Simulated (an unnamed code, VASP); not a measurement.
One calculation of BaTiO3, two programs

```
Ba Ti O
1.0
     4.03253    0.00000    0.00000
     0.00000    4.03253    0.00000
     0.00000    0.00000    4.03253
Ba Ti O
1 1 3
Cartesian
  2.0163 2.0163 2.0163
  0.0000 0.0000 0.0000
  2.0163 0.0000 0.0000
  0.0000 2.0163 0.0000
  0.0000 0.0000 2.0163
```

Change from the starting cell: volume scaled by 1.02, ions relaxed.

Alike in both runs: functional PBE; k mesh 8 × 8 × 8; occupations fermi-dirac, width 0.02 eV; no spin polarisation.

The unnamed code relaxed the structure, and its values are those at the end. VASP's run is a single point on that final structure, the one shown.

|  | VASP | unnamed code |
| --- | --- | --- |
| version | VASP 6.6.1 | unnamed code |
| potentials or method | VASP PAW PBE potentials, release 64 (Ba_sv, Ti_sv, O_h) | plane-wave PAW, scalar-relativistic |
| plane-wave cutoff (eV) | 1340 | 420 |
| valence electrons in the cell | 40 | 40 |

```tsv
	VASP	unnamed code	unnamed code less VASP
gap on the k mesh at the Fermi level (eV)	1.70	1.76	+0.058
pressure (GPa)	-0.1	-1.6	-1.48
```

The functional is the same, so the differences come from potentials, cutoffs and numerics. The unnamed code's warnings: stress scf threshold loose.

Neither program's run includes spin-orbit coupling.

Run times:

- unnamed code: 7.3 s of wall time on 1 thread of an Arm Neoverse V1, started by `dft run input.yaml --threads 1 --pin off --max-ram 3072MiB --backend cpu --events-out ev --progress --plain --runs-dir out`.

Each run was timed once on a host shared with other jobs, which can slow it. The unnamed code's time covers its whole relaxation. The unnamed code was a development build. These times show the scale of the cost.
